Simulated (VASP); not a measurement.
# Li (P6/mmm) in VASP: single point with LDA

Aim: the single point of Li with LDA.

Everything below comes from runs of VASP 6.6.1. Logs are shortened: lines on timing, memory, paths and dates and some standing lists are left out, and cuts for length are marked.

## Step 1: The cell of the first run

The structure is hexagonal, space group P6/mmm (No. 191). The conventional cell has a = 4.949 Å, b = 4.949 Å, c = 2.889 Å, α = 90.00°, β = 90.00°, γ = 120.00°. Within 3.8 Å of Li (site symmetry 6/mmm) lie 14 Li at 2.89 to 3.20 Å. Within 3.8 Å of Li (site symmetry -6m2) lie 11 Li at 2.86 to 3.20 Å.

This isn't the form of Li at room conditions, which is bcc.

## Step 2: Single point, LDA

INCAR reads:

```
PREC = Accurate
ENCUT = 750
EDIFF = 1E-6
ISMEAR = 1
SIGMA = 0.02
LREAL = False
LASPH = True
NELM = 120
ALGO = Normal
ISIF = 2
LWAVE = False
LCHARG = False
NBANDS = 18
GGA_COMPAT = False
```

KPOINTS reads:

```
Automatic mesh
0
Gamma
  4 4 3
```

POSCAR reads:

```
Li
1.0
    4.9488700000      0.0000000000      0.0000000000
   -2.4744300000      4.2858400000      0.0000000000
    0.0000000000      0.0000000000      5.7776800000
Li
6
Direct
    0.0000000000      0.0000000000      0.0000000000
    0.6666666667      0.3333333333      0.2500000000
    0.3333333333      0.6666666667      0.2500000000
    0.0000000000      0.0000000000      0.5000000000
    0.6666666667      0.3333333333      0.7500000000
    0.3333333333      0.6666666667      0.7500000000
```

Potentials or basis: VASP PAW LDA potentials, release 64 (Li_sv).

Run with:

```
$ cat potpaw_LDA.64/Li_sv/POTCAR > POTCAR
$ mpirun -np 1 vasp_std > vasp.out
```

OUTCAR:

```text
PREC = Accurate
   ENCUT = 750
   EDIFF = 1E-6
   ISMEAR = 1
   LREAL = False
   LASPH = True
   NELM = 120
   ISIF = 2

 ion  position               nearest neighbor table
   1  0.000  0.000  0.000-
   2  0.667  0.333  0.250-
   3  0.333  0.667  0.250-
   4  0.000  0.000  0.500-
   5  0.667  0.333  0.750-
   6  0.333  0.667  0.750-

  LATTYP: Found a hexagonal cell.
 ALAT       =     4.9488700000
 C/A-ratio  =     1.1674745952

  Lattice vectors:

 A1 = (   4.9488700000,   0.0000000000,   0.0000000000)
 A2 = (  -2.4744300000,   4.2858400000,   0.0000000000)
 A3 = (   0.0000000000,   0.0000000000,   5.7776800000)

Analysis of symmetry for initial positions (statically):
=====================================================================
 Subroutine PRICEL returns following result:

  LATTYP: Found a hexagonal cell.
 ALAT       =     4.9488700000
 C/A-ratio  =     0.5837372976

  Lattice vectors:

 A1 = (   4.9488700000,   0.0000000000,   0.0000000000)
 A2 = (  -2.4744300000,   4.2858400000,   0.0000000000)
 A3 = (   0.0000000000,   0.0000000000,   2.8888400000)

   2 primitive cells build up your supercell.

 Routine SETGRP: Setting up the symmetry group for a
 hexagonal supercell.

 Subroutine GETGRP returns: Found 24 space group operations
 (whereof 24 operations were pure point group operations)
 out of a pool of 24 trial point group operations.

The static configuration has the point symmetry D_6h.

Analysis of symmetry for dynamics (positions and initial velocities):
=====================================================================
 Subroutine PRICEL returns following result:

  LATTYP: Found a hexagonal cell.
 ALAT       =     4.9488700000
 C/A-ratio  =     0.5837372976

  Lattice vectors:

 A1 = (   4.9488700000,   0.0000000000,   0.0000000000)
 A2 = (  -2.4744300000,   4.2858400000,   0.0000000000)
 A3 = (   0.0000000000,   0.0000000000,   2.8888400000)

   2 primitive cells build up your supercell.

 Routine SETGRP: Setting up the symmetry group for a
 hexagonal supercell.

 Subroutine GETGRP returns: Found 24 space group operations
 (whereof 24 operations were pure point group operations)
 out of a pool of 24 trial point group operations.

The dynamic configuration has the point symmetry D_6h.

 Subroutine INISYM returns: Found 24 space group operations
 (whereof 24 operations are pure point group operations),
 and found     2 'primitive' translations

----------------------------------------------------------------------------------------

                                     Primitive cell

  volume of cell :      61.2725

  direct lattice vectors                    reciprocal lattice vectors
     4.948870000  0.000000000  0.000000000     0.202066330  0.116663009  0.000000000
    -2.474430000  4.285840000  0.000000000     0.000000000  0.233326489  0.000000000
     0.000000000  0.000000000  2.888840000     0.000000000  0.000000000  0.346159704

  length of vectors
     4.948870000  4.948861317  2.888840000     0.233326080  0.233326489  0.346159704

  position of ions in fractional coordinates (direct lattice)
     0.000000000  0.000000000  0.000000000
     0.666666667  0.333333333  0.500000000
     0.333333333  0.666666667  0.500000000

  ion indices of the primitive-cell ions
   primitive index   ion index
                 1           1
                 2           2
                 3           3

----------------------------------------------------------------------------------------

 KPOINTS: Automatic mesh

Automatic generation of k-mesh.
 Grid dimensions read from file:
 generate k-points for:    4    4    3

 Generating k-lattice:

  Cartesian coordinates                     Fractional coordinates (reciprocal lattice)
     0.050516583  0.029165752  0.000000000     0.250000000  0.000000000  0.000000000
     0.000000000  0.058331622  0.000000000     0.000000000  0.250000000  0.000000000
     0.000000000  0.000000000  0.057693284     0.000000000  0.000000000  0.333333333

  Length of vectors
     0.058331520  0.058331622  0.057693284

  Shift w.r.t. Gamma in fractional coordinates (k-lattice)
     0.000000000  0.000000000  0.000000000

 Subroutine IBZKPT returns following result:
 ===========================================

 Found      8 irreducible k-points:

 Following reciprocal coordinates:
            Coordinates               Weight
  0.000000  0.000000  0.000000      1.000000
  0.250000 -0.000000  0.000000      6.000000
  0.500000 -0.000000  0.000000      3.000000
  0.250000  0.250000  0.000000      6.000000
  0.000000  0.000000  0.333333      2.000000
  0.250000 -0.000000  0.333333     12.000000
  0.500000 -0.000000  0.333333      6.000000
  0.250000  0.250000  0.333333     12.000000
   k-points           NKPTS =      8   k-points in BZ     NKDIM =      8   number of bands    NBANDS=     18
   number of dos      NEDOS =    301   number of ions     NIONS =      6
   total plane-waves  NPLWV = 124416
   dimension x,y,z NGX =    48 NGY =   48 NGZ =   54
   dimension x,y,z NGXF=    96 NGYF=   96 NGZF=  108
   ions per type =               6
   NGX,Y,Z   is equivalent  to a cutoff of  16.12, 16.12, 15.54 a.u.
   NGXF,Y,Z  is equivalent  to a cutoff of  32.25, 32.25, 31.08 a.u.
 SYSTEM =  unknown system
   PREC   = accura    normal or accurate (medium, high low for compatibility)
   ISTART =      0    job   : 0-new  1-cont  2-samecut
   ICHARG =      2    charge: 1-file 2-atom 10-const
   ISPIN  =      1    spin polarized calculation?
   LNONCOLLINEAR =      F non collinear calculations
   LSORBIT =      F    spin-orbit coupling
   LASPH  =      T    aspherical Exc in radial PAW
   ENCUT  =  750.0 eV  55.12 Ry    7.42 a.u.  11.05 11.05 12.90*2*pi/ulx,y,z
   NELM   =    120;   NELMIN=  2; NELMDL= -5     # of ELM steps
   EDIFF  = 0.1E-05   stopping-criterion for ELM
   LREAL  =      F    real-space projection
   EDIFFG = 0.1E-04   stopping-criterion for IOM
   NSW    =      0    number of steps for IOM
   IBRION =     -1    ionic relax: 0-MD 1-quasi-New 2-CG
   NFREE  =      0    steps in history (QN), initial steepest desc. (CG)
   ISIF   =      2    stress and relaxation
   ISYM   =      2    0-nonsym 1-usesym 2-fastsym
   POTIM  = 0.5000    time-step for ionic-motion
   TEBEG  =    0.0;   TEEND  =   0.0 temperature during run
   PSTRESS=    0.0 pullay stress
   NELECT =      18.0000    total number of electrons
   NUPDOWN=      -1.0000    fix difference up-down
   EMIN   =  10.00;   EMAX   =-10.00  energy-range for DOS
   EFERMI =   0.00;   METHOD = LEGACY
   ISMEAR =     1;   SIGMA  =   0.02  broadening in eV -4-tet -1-fermi 0-gaus
   EFERMI_NEDOS =   21; number of points for ismear=-14 and -15
   IALGO  =     38    algorithm
   IMIX   =      4    mixing-type and parameters
     AMIX     =   0.40;   BMIX     =  1.00
     AMIX_MAG =   1.60;   BMIX_MAG =  1.00
  volume/ion in A,a.u.               =      20.42       137.83
  Fermi-wavevector in a.u.,A,eV,Ry     =   0.863775  1.632298 10.151400  0.746107
  Thomas-Fermi vector in A             =   1.981774
   LORBIT       =      0    0 simple, 1 ext, 2 COOP (PROOUT), +10 PAW based schemes
   GGA     = CA    functional components
   LHFCALC =     F    Hartree Fock is set to
   AEXX    =    0.0000 exact exchange contribution
   IVDW    =     0    specifies the selected vdW correction
   LEPSILON=     F    determine dielectric tensor
   LRPA    =     F    only Hartree local field effects (RPA)
 non-spin polarized calculation
 Methfessel and Paxton  Order N= 1 SIGMA  =   0.02
  energy-cutoff  :      750.00
  volume of cell :      122.54
 maximum number of plane-waves:      5732
 NGX is ok and might be reduce to    48

 number of electron      17.9999995 magnetization

 Free energy of the ion-electron system (eV)
  ---------------------------------------------------
  ext. energy  EPLUGINS =         0.00000000
  ---------------------------------------------------
  free energy    TOTEN  =       -12.23624020 eV

  energy without entropy =      -12.23639194  energy(sigma->0) =      -12.23629078

 E-fermi :   0.4847     XC(G=0):  -7.1244

 val. band max:        0.4679155211   @ k =   0.2500  -0.0000   0.0000
 cond. band min:       0.6635233216   @ k =   0.5000  -0.0000   0.0000
 fundamental gap:      0.1956078004
 Fermi energy:         0.4846906702

 k-point     1 :       0.0000    0.0000    0.0000
  band No.  band energies     occupation
      1     -45.0976      2.00000
      2     -45.0835      2.00000
      3     -45.0749      2.00000
      4     -45.0631      2.00000
      5     -45.0406      2.00000
      6     -45.0294      2.00000
[... 10 lines left out ...]
     17       6.4270      0.00000
     18       6.6522      0.00000

 k-point     2 :       0.2500   -0.0000    0.0000
  band No.  band energies     occupation
      1     -45.0944      2.00000
      2     -45.0809      2.00000
      3     -45.0777      2.00000
      4     -45.0657      2.00000
      5     -45.0411      2.00000
      6     -45.0294      2.00000
[... 10 lines left out ...]
     17       6.0151      0.00000
     18       6.6485      0.00000

 k-point     3 :       0.5000   -0.0000    0.0000
  band No.  band energies     occupation
      1     -45.0893      2.00000
      2     -45.0823      2.00000
      3     -45.0767      2.00000
      4     -45.0699      2.00000
      5     -45.0417      2.00000
      6     -45.0294      2.00000
[... 10 lines left out ...]
     17       6.7422      0.00000
     18       7.3816      0.00000

 k-point     4 :       0.2500    0.2500    0.0000
  band No.  band energies     occupation
      1     -45.0894      2.00000
      2     -45.0821      2.00000
      3     -45.0767      2.00000
      4     -45.0699      2.00000
      5     -45.0417      2.00000
      6     -45.0294      2.00000
[... 10 lines left out ...]
     17       5.5132      0.00000
     18       7.8610      0.00000

 k-point     5 :       0.0000    0.0000    0.3333
  band No.  band energies     occupation
      1     -45.0941      2.00000
      2     -45.0871      2.00000
      3     -45.0720      2.00000
      4     -45.0661      2.00000
      5     -45.0378      2.00000
      6     -45.0322      2.00000
[... 10 lines left out ...]
     17       4.6481      0.00000
     18       5.4210      0.00000

 k-point     6 :       0.2500   -0.0000    0.3333
  band No.  band energies     occupation
      1     -45.0910      2.00000
      2     -45.0843      2.00000
      3     -45.0747      2.00000
      4     -45.0687      2.00000
      5     -45.0382      2.00000
      6     -45.0323      2.00000
[... 10 lines left out ...]
     17       6.8134      0.00000
     18       6.9448      0.00000

 k-point     7 :       0.5000   -0.0000    0.3333
  band No.  band energies     occupation
      1     -45.0861      2.00000
      2     -45.0799      2.00000
      3     -45.0792      2.00000
      4     -45.0730      2.00000
      5     -45.0386      2.00000
      6     -45.0324      2.00000
[... 10 lines left out ...]
     17       8.1869      0.00000
     18       8.3438      0.00000

 k-point     8 :       0.2500    0.2500    0.3333
  band No.  band energies     occupation
      1     -45.0862      2.00000
      2     -45.0799      2.00000
      3     -45.0791      2.00000
      4     -45.0730      2.00000
      5     -45.0386      2.00000
      6     -45.0325      2.00000
[... 10 lines left out ...]
     17       6.8688      0.00000
     18       7.4858      0.00000

------------------------ aborting loop because EDIFF is reached ----------------------------------------

  FORCE on cell =-STRESS in cart. coord.  units (eV):
  Direction    XX          YY          ZZ          XY          YZ          ZX
  --------------------------------------------------------------------------------------
  -------------------------------------------------------------------------------------
  Total       -0.9090695     -0.9090665     -0.8199381     -0.0000011      0.0000000      0.0000000
  in kB      -11.8853556    -11.8853160    -10.7200344     -0.0000139      0.0000000      0.0000000
  external PRESSURE =     -11.4969020 kB  Pullay stress =       0.0000000 kB

 VOLUME and BASIS-vectors are now :
 -----------------------------------------------------------------------------
  energy-cutoff  :      750.00
  volume of cell :      122.54
      direct lattice vectors                 reciprocal lattice vectors
     4.948870000  0.000000000  0.000000000     0.202066330  0.116663009  0.000000000
    -2.474430000  4.285840000  0.000000000     0.000000000  0.233326489  0.000000000
     0.000000000  0.000000000  5.777680000     0.000000000  0.000000000  0.173079852

 POSITION                                       TOTAL-FORCE (eV/Angst)
 -----------------------------------------------------------------------------------
      0.00000      0.00000      0.00000        -0.000000     -0.000000     -0.000000
      2.47444      1.42861      1.44442        -0.000000      0.000000      0.000000
      0.00000      2.85723      1.44442         0.000000      0.000000      0.000000
      0.00000      0.00000      2.88884        -0.000000     -0.000000     -0.000000
      2.47444      1.42861      4.33326        -0.000000      0.000000      0.000000
      0.00000      2.85723      4.33326         0.000000     -0.000000     -0.000000
 -----------------------------------------------------------------------------------
    total drift:                               -0.000000      0.000000     -0.000000

  FREE ENERGIE OF THE ION-ELECTRON SYSTEM (eV)
  ---------------------------------------------------
  free  energy   TOTEN  =       -12.2362401961 eV

  energy  without entropy=      -12.2363919366  energy(sigma->0) =      -12.23629078
```

Run time: 34 s. Hardware: 1 thread of Intel Xeon (Emerald Rapids), shared host; peak memory 0.24 GiB.

Results:

```yaml
Free_energy: -12.2362 eV
Pressure: -1.1 GPa
Band_gap_on_the_k_mesh: zero (bands 9 and 10 overlap by 2.81 eV)
```

Stress tensor (GPa, compression positive):
```
-1.19  0.00  0.00
 0.00 -1.19  0.00
 0.00  0.00 -1.07
```

Levels at points of the mesh, in eV from the Fermi level:
```csv
k point,band 6,band 7,band 8,band 9,band 10,band 11
"(0.00, 0.00, 0.00)",-45.51,-3.40,-0.39,0.23,2.17,2.17
"(0.50, 0.00, 0.00)",-45.51,-1.92,-1.88,0.18,0.70,0.79
```

Caveat: the k points lie up to 0.37 Å⁻¹ apart, too coarse for converged energies and pressures of a metal.

The gap in the log of VASP goes by the Fermi energy; the results here count the filled bands.